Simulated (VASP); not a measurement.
# CdI2 (P-3m1) in VASP: further runs, part 2 of 2

VASP 6.6.1. Earlier steps stand in the parts before.

### Step 5. Single point, PBEsol (in-plane strain -0.005)

File INCAR:

```
SYSTEM = CdI2
ALGO = Normal
EDIFF = 1E-6
ENCUT = 500
GGA = PS
GGA_COMPAT = .False.
ISIF = 2
ISMEAR = 0
LASPH = .True.
LCHARG = .False.
LREAL = .False.
LWAVE = .False.
NBANDS = 20
NELM = 120
PREC = Accurate
SIGMA = 0.01
```

File KPOINTS:

```
k-points
0
Gamma
  6 6 4
  0 0 0
```

File POSCAR:

```
CdI2
1.0
    4.1995054779      0.0000000000      0.0000000000
   -2.0997527390      3.6368784272      0.0000000000
    0.0000000000      0.0000000000      6.9969402997
Cd I
1 2
Direct
    0.0000000000      0.0000000000      0.0000000000
    0.3333333333      0.6666666667      0.2442538740
    0.6666666667      0.3333333333      0.7557461260
```

Potentials or basis: VASP PAW PBE potentials, release 64 (Cd, I).

Launch:

```bash
$ cat potpaw_PBE.64/Cd/POTCAR potpaw_PBE.64/I/POTCAR > POTCAR
$ mpirun -np 1 vasp_std > vasp.out
```

OUTCAR:

```text
SYSTEM = CdI2
   EDIFF = 1E-6
   ENCUT = 500
   GGA = PS
   ISIF = 2
   ISMEAR = 0
   LASPH = .True.
   LREAL = .False.
   NELM = 120
   PREC = Accurate

 ion  position               nearest neighbor table
   1  0.000  0.000  0.000-   2 2.97   3 2.97   3 2.97   2 2.97   3 2.97   2 2.97
   2  0.333  0.667  0.244-   1 2.97   1 2.97   1 2.97
   3  0.667  0.333  0.756-   1 2.97   1 2.97   1 2.97

  LATTYP: Found a hexagonal cell.
 ALAT       =     4.1995054779
 C/A-ratio  =     1.6661343428

  Lattice vectors:

 A1 = (   4.1995054779,   0.0000000000,   0.0000000000)
 A2 = (  -2.0997527390,   3.6368784272,   0.0000000000)
 A3 = (   0.0000000000,   0.0000000000,   6.9969402997)

Analysis of symmetry for initial positions (statically):
=====================================================================
 Subroutine PRICEL returns:
 Original cell was already a primitive cell.

 Routine SETGRP: Setting up the symmetry group for a
 hexagonal supercell.

 Subroutine GETGRP returns: Found 12 space group operations
 (whereof 12 operations were pure point group operations)
 out of a pool of 24 trial point group operations.

The static configuration has the point symmetry D_3d.

Analysis of symmetry for dynamics (positions and initial velocities):
=====================================================================
 Subroutine PRICEL returns:
 Original cell was already a primitive cell.

 Routine SETGRP: Setting up the symmetry group for a
 hexagonal supercell.

 Subroutine GETGRP returns: Found 12 space group operations
 (whereof 12 operations were pure point group operations)
 out of a pool of 24 trial point group operations.

The dynamic configuration has the point symmetry D_3d.

 Subroutine INISYM returns: Found 12 space group operations
 (whereof 12 operations are pure point group operations),
 and found     1 'primitive' translations

----------------------------------------------------------------------------------------
[... 112 lines left out ...]
   IMIX   =      4    mixing-type and parameters
     AMIX     =   0.40;   BMIX     =  1.00
     AMIX_MAG =   1.60;   BMIX_MAG =  1.00
  volume/ion in A,a.u.               =      35.62       240.39
  Fermi-wavevector in a.u.,A,eV,Ry     =   1.022008  1.931315 14.211287  1.044500
  Thomas-Fermi vector in A             =   2.155664
   LORBIT       =      0    0 simple, 1 ext, 2 COOP (PROOUT), +10 PAW based schemes
   GGA     = PS    functional components
   LHFCALC =     F    Hartree Fock is set to
   AEXX    =    0.0000 exact exchange contribution
   IVDW    =     0    specifies the selected vdW correction
   LEPSILON=     F    determine dielectric tensor
   LRPA    =     F    only Hartree local field effects (RPA)
 non-spin polarized calculation
 Gauss-broadening in eV      SIGMA  =   0.01
  energy-cutoff  :      500.00
  volume of cell :      106.86
 maximum number of plane-waves:      2738
 NGX is ok and might be reduce to    32

 number of electron      25.9999995 magnetization

 Free energy of the ion-electron system (eV)
  ---------------------------------------------------
  ext. energy  EPLUGINS =         0.00000000
  ---------------------------------------------------
  free energy    TOTEN  =        -6.37358109 eV

  energy without entropy =       -6.37358109  energy(sigma->0) =       -6.37358109

 E-fermi :   2.0652     XC(G=0):  -8.7361

 val. band max:        1.9557610124   @ k =   0.0000   0.0000   0.5000
 cond. band min:       4.2531483456   @ k =   0.5000   0.0000   0.5000
 fundamental gap:      2.2973873332
 Fermi energy:         2.0651749434

 k-point     1 :       0.0000    0.0000    0.0000
  band No.  band energies     occupation
      1     -10.3026      2.00000
      2      -9.6014      2.00000
      3      -5.6554      2.00000
      4      -5.6554      2.00000
      5      -5.5338      2.00000
      6      -5.4373      2.00000
[... 541 lines left out ...]
     19      10.8673      0.00000
     20      10.8717      0.00000

------------------------ aborting loop because EDIFF is reached ----------------------------------------

  FORCE on cell =-STRESS in cart. coord.  units (eV):
  Direction    XX          YY          ZZ          XY          YZ          ZX
  --------------------------------------------------------------------------------------
  -------------------------------------------------------------------------------------
  Total        0.3210495      0.3210495      0.1578502     -0.0000000      0.0000000      0.0000000
  in kB        4.8133505      4.8133505      2.3665761     -0.0000000      0.0000000      0.0000000
  external PRESSURE =       3.9977590 kB  Pullay stress =       0.0000000 kB

 VOLUME and BASIS-vectors are now :
 -----------------------------------------------------------------------------
  energy-cutoff  :      500.00
  volume of cell :      106.86
      direct lattice vectors                 reciprocal lattice vectors
     4.199505478  0.000000000  0.000000000     0.238123276  0.137480537  0.000000000
    -2.099752739  3.636878427  0.000000000     0.000000000  0.274961074  0.000000000
     0.000000000  0.000000000  6.996940300     0.000000000  0.000000000  0.142919613

 POSITION                                       TOTAL-FORCE (eV/Angst)
 -----------------------------------------------------------------------------------
      0.00000      0.00000      0.00000        -0.000000      0.000000      0.000000
     -0.00000      2.42459      1.70903        -0.000000      0.000000      0.050135
      2.09975      1.21229      5.28791         0.000000      0.000000     -0.050135
 -----------------------------------------------------------------------------------
    total drift:                                0.000000     -0.000000      0.000000

  FREE ENERGIE OF THE ION-ELECTRON SYSTEM (eV)
  ---------------------------------------------------
  free  energy   TOTEN  =        -6.3735810868 eV

  energy  without entropy=       -6.3735810868  energy(sigma->0) =       -6.37358109
```

It took 56 s on 1 thread of Intel Xeon 8259CL, shared host; peak memory 0.24 GiB.

Results:

```
Free energy            : -6.3736 eV
Pressure               : 0.4 GPa
Largest force          : 0.050 eV/Å
Band gap on the k mesh : 2.30 eV (least direct gap 2.57 eV)
```

Forces in eV/Å, atoms in the order of the input:
```
Cd   0.000  0.000  0.000
I    0.000  0.000  0.050
I    0.000  0.000 -0.050
```

Stress tensor (GPa, compression positive):
```
0.48 0.00 0.00
0.00 0.48 0.00
0.00 0.00 0.24
```

Caveat: the cell differs from its parent crystal (in-plane strain -0.005); the PAW data sets were made with another functional, which shifts forces and pressure a little; spin-orbit coupling is left out, which moves the levels of the heavy elements; this functional lacks dispersion, which binds layers or chains, so the pressure and a relaxed spacing across them are unreliable.

### Step 6. Single point, PBEsol

This run uses another cell than the first one, of 35.87 Å³/atom.

File INCAR:

```
SYSTEM = CdI2
PREC = Accurate
ENCUT = 500
EDIFF = 1E-6
ISMEAR = 0
SIGMA = 0.01
LREAL = .FALSE.
LASPH = .TRUE.
NELM = 120
ALGO = Normal
ISIF = 2
LWAVE = .FALSE.
LCHARG = .FALSE.
GGA = PS
NBANDS = 20
GGA_COMPAT = .FALSE.
```

File KPOINTS:

```
regular mesh
0
G
  6 6 4
  0 0 0
```

File POSCAR:

```
CdI2
1.0
    4.2206085205      0.0000000000      0.0000000000
   -2.1103042603      3.6551541982      0.0000000000
    0.0000000000      0.0000000000      6.9760122629
Cd I
1 2
Direct
    0.0000000000      0.0000000000      0.0000000000
    0.3333333333      0.6666666667      0.2442538740
    0.6666666667      0.3333333333      0.7557461260
```

Potentials or basis: VASP PAW PBE potentials, release 64 (Cd, I).

Launch:

```bash
$ cat potpaw_PBE.64/Cd/POTCAR potpaw_PBE.64/I/POTCAR > POTCAR
$ mpirun -np 1 vasp_std > vasp.out
```

OUTCAR:

```text
SYSTEM = CdI2
   PREC = Accurate
   ENCUT = 500
   EDIFF = 1E-6
   ISMEAR = 0
   LREAL = .FALSE.
   LASPH = .TRUE.
   NELM = 120
   ISIF = 2
   GGA = PS

 ion  position               nearest neighbor table
   1  0.000  0.000  0.000-   2 2.97   3 2.97   3 2.97   2 2.97   3 2.97   2 2.97
   2  0.333  0.667  0.244-   1 2.97   1 2.97   1 2.97
   3  0.667  0.333  0.756-   1 2.97   1 2.97   1 2.97

  LATTYP: Found a hexagonal cell.
 ALAT       =     4.2206085205
 C/A-ratio  =     1.6528451357

  Lattice vectors:
[... 741 lines left out ...]

  FORCE on cell =-STRESS in cart. coord.  units (eV):
  Direction    XX          YY          ZZ          XY          YZ          ZX
  --------------------------------------------------------------------------------------
  -------------------------------------------------------------------------------------
  Total        0.1001820      0.1001820      0.0768562     -0.0000000      0.0000000     -0.0000000
  in kB        1.4914616      1.4914616      1.1441981     -0.0000000      0.0000000     -0.0000000
  external PRESSURE =       1.3757071 kB  Pullay stress =       0.0000000 kB

 VOLUME and BASIS-vectors are now :
 -----------------------------------------------------------------------------
  energy-cutoff  :      500.00
  volume of cell :      107.62
      direct lattice vectors                 reciprocal lattice vectors
     4.220608520  0.000000000  0.000000000     0.236932659  0.136793135  0.000000000
    -2.110304260  3.655154198  0.000000000     0.000000000  0.273586269  0.000000000
     0.000000000  0.000000000  6.976012263     0.000000000  0.000000000  0.143348372

 POSITION                                       TOTAL-FORCE (eV/Angst)
 -----------------------------------------------------------------------------------
      0.00000      0.00000      0.00000        -0.000000      0.000000      0.000000
     -0.00000      2.43677      1.70392        -0.000000      0.000000      0.026168
      2.11030      1.21838      5.27209         0.000000     -0.000000     -0.026168
 -----------------------------------------------------------------------------------
    total drift:                                0.000000     -0.000000      0.000000

  FREE ENERGIE OF THE ION-ELECTRON SYSTEM (eV)
  ---------------------------------------------------
  free  energy   TOTEN  =        -6.3754363816 eV

  energy  without entropy=       -6.3754363816  energy(sigma->0) =       -6.37543638
```

OSZICAR:

```text
N       E                     dE             d eps       ncg     rms          rms(c)
DAV:   1     0.156602396483E+03    0.15660E+03   -0.11325E+04   960   0.108E+03
DAV:   2     0.241041200333E+01   -0.15419E+03   -0.14878E+03  1172   0.243E+02
DAV:   3    -0.656250133369E+01   -0.89729E+01   -0.89450E+01  1140   0.593E+01
DAV:   4    -0.670461685693E+01   -0.14212E+00   -0.14210E+00  1304   0.710E+00
DAV:   5    -0.670576029922E+01   -0.11434E-02   -0.11434E-02  1156   0.662E-01    0.653E+00
DAV:   6    -0.640211403770E+01    0.30365E+00   -0.59213E-01  1012   0.841E+00    0.538E+00
DAV:   7    -0.637703337122E+01    0.25081E-01   -0.17861E-01  1080   0.265E+00    0.222E+00
DAV:   8    -0.637568269931E+01    0.13507E-02   -0.24584E-02  1076   0.171E+00    0.376E-01
DAV:   9    -0.637544270708E+01    0.23999E-03   -0.24431E-03  1096   0.541E-01    0.130E-01
DAV:  10    -0.637543180119E+01    0.10906E-04   -0.27935E-04  1104   0.161E-01    0.386E-02
DAV:  11    -0.637543638306E+01   -0.45819E-05   -0.26060E-05  1076   0.429E-02    0.193E-02
DAV:  12    -0.637543638163E+01    0.14270E-08   -0.16561E-06   788   0.126E-02
   1 F= -.63754364E+01 E0= -.63754364E+01  d E =-.188802E-19
```

stdout:

```text
POSCAR found type information on POSCAR CdI
 POSCAR found :  2 types and       3 ions
 scaLAPACK will be used
 -----------------------------------------------------------------------------
|                                                                             |
|                                                                             |
|     You enforced a specific xc type in the INCAR file but a different       |
|     I HOPE YOU KNOW WHAT YOU ARE DOING!                                     |
|                                                                             |
 -----------------------------------------------------------------------------

 LDA part: xc-table for (Slater+PW92), standard interpolation
 POSCAR, INCAR and KPOINTS ok, starting setup
 FFT: planning ... GRIDC
 FFT: planning ... GRID_SOFT
 FFT: planning ... GRID
 WAVECAR not read
 entering main loop
```

Wall time 48 s (1 thread of Intel Xeon 8259CL, shared host); peak memory 0.24 GiB.

What came out:

| Quantity | Value |
| --- | --- |
| Free energy | -6.3754 eV |
| Pressure | 0.1 GPa |
| Largest force | 0.026 eV/Å |
| Band gap on the k mesh | 2.32 eV (least direct gap 2.56 eV) |

Forces in eV/Å, atoms in the order of the input:
```
Cd   0.000  0.000  0.000
I    0.000  0.000  0.026
I    0.000  0.000 -0.026
```

Caveat: the PAW data sets were made with another functional, which shifts forces and pressure a little; spin-orbit coupling is left out, which moves the levels of the heavy elements; this functional lacks dispersion, which binds layers or chains, so the pressure and a relaxed spacing across them are unreliable. A k mesh can miss the band edges.

### Step 7. The runs side by side

| cell | gap on the mesh (eV) | pressure (GPa) | largest force (eV/Å) |
| --- | --- | --- | --- |
| a = 4.178, b = 4.178, c = 7.025 Å, angles 90.0, 90.0, 120.0°, 3 atoms, atomic positions A | 2.25 | 0.5 | 0.03 |
| a = 4.178, b = 4.178, c = 7.018 Å, angles 90.0, 90.0, 120.0°, 3 atoms, atomic positions B | 2.27 | 0.7 | 0.07 |
| a = 4.200, b = 4.200, c = 6.999 Å, angles 90.0, 90.0, 120.0°, 3 atoms, atomic positions C | 2.29 | 0.3 | 0.03 |
| a = 4.200, b = 4.200, c = 6.997 Å, angles 90.0, 90.0, 120.0°, 3 atoms, atomic positions B | 2.30 | 0.4 | 0.05 |
| a = 4.221, b = 4.221, c = 6.976 Å, angles 90.0, 90.0, 120.0°, 3 atoms, atomic positions B | 2.32 | 0.1 | 0.03 |

Alike in all rows: task single point; level PBEsol; potentials or basis VASP PAW PBE potentials, release 64 (Cd, I); no spin polarisation; k mesh 6 × 6 × 4; cutoff (eV) 500; smearing gaussian 0.01 eV.

Caveats: the PAW data sets were made with another functional, which shifts forces and pressure a little; spin-orbit coupling is left out, which moves the levels of the heavy elements; this functional lacks dispersion, which binds layers or chains, so the pressure and a relaxed spacing across them are unreliable.

Absolute energies hang on the potentials; compare differences alone.
